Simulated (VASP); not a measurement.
A run of VASP 6.6.1 is set up as follows.

INCAR

```
PREC = Accurate
ENCUT = 700
EDIFF = 1E-6
ISMEAR = 0
SIGMA = 0.05
LREAL = F
LASPH = T
NELM = 200
ALGO = Normal
ISIF = 2
LWAVE = F
LCHARG = T
ISPIN = 2
MAGMOM = 2 -2 0 0
LORBIT = 11
LMAXMIX = 4
LDAU = T
LDAUTYPE = 2
LDAUL = 2 -1
LDAUU = 6.2 0
LDAUJ = 0 0
LDAUPRINT = 1
GGA = PE
LELF = T
LVHAR = T
NBANDS = 36
GGA_COMPAT = F
```

KPOINTS

```
regular mesh
0
Gamma
  5 5 3
```

POSCAR

```
NiO
1.0
    1.5090321866      0.8712401392      2.4634136995
   -1.5090321866      2.6137204175      0.0000000000
   -3.0180643732     -1.7424802783      2.4634136995
Ni O
2 2
Direct
    1.0000000000      0.0000000000      0.0000000000
    1.5000000000      0.5000000000      0.5000000000
    1.0000000000      0.0000000000      0.5000000000
    1.5000000000      0.5000000000      1.0000000000
```

Potentials or basis: VASP PAW PBE potentials, release 64 (Ni_sv_GW, O).

Run with:

```console
$ cat potpaw_PBE.64/Ni_sv_GW/POTCAR potpaw_PBE.64/O/POTCAR > POTCAR
$ mpirun -np 1 vasp_std > vasp.out
```

Predict the net moment.

0.00 μB per cell.

Estimate the site moments.

Ni +1.80, -1.80; O -0.06, +0.06 μB.

Predict the band gap on the k mesh.

2.28 eV.

What does it give for the pressure?

-2.2 GPa.

Eigenvalues of the final occupation matrices:
```
    site  spin  trace               eigenvalues
site 1 d     1   4.75  0.94 0.94 0.94 0.97 0.97
site 1 d     2   2.97  0.09 0.09 0.93 0.93 0.93
site 2 d     1   2.97  0.09 0.09 0.93 0.93 0.93
site 2 d     2   4.75  0.94 0.94 0.94 0.97 0.97
```

Caveat: the k points lie up to 0.49 Å⁻¹ apart. A k mesh can miss the band edges.

The PBE+U single point behind this (4 atoms in its input) needed 3.2 min of wall time on one MPI rank of Intel Xeon Platinum 8259CL (Skylake/Cascade Lake). The host was shared, so the time is rough.
